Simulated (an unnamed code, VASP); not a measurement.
# Pd: VASP beside the unnamed code

```
Pd
1.0
     2.61653    0.00000    0.00000
    -1.30826    2.26598    0.00000
     0.00000    0.00000    4.41004
Pd
2
Direct
  0.33333 0.66667 0.25000
  0.66667 0.33333 0.75000
```

Alike in both runs: task single point; functional LDA; k mesh 15 × 15 × 8; occupations fermi-dirac, width 0.05 eV; collinear spin.

|  | VASP | unnamed code |
| --- | --- | --- |
| version | VASP 6.6.1 | unnamed code |
| potentials or method | VASP PAW LDA potentials, release 64 (Pd) | plane waves (420 eV) with PAW, scalar-relativistic |
| plane-wave cutoff (eV) | 520 | 420 |
| valence electrons in the cell | 20 | 36 |

```tsv
	VASP	unnamed code	unnamed code less VASP
pressure (GPa)	23.9	23.5	-0.37
traceless stress, the component that is largest in VASP (GPa)	-1.31	-1.23	+0.074
net moment per atom (μB)	0.00	0.00	0.000
```

The unnamed code warns that its potentials were made for another functional, while VASP's fit it. LDA's correlation is that of Perdew and Zunger in VASP and of Perdew and Wang (1992) in the unnamed code. VASP's potentials hold 20 valence electrons a cell and the unnamed code's 36, so a difference there can come from the potentials and not from the codes. The unnamed code's warnings: seeded moment not kept.
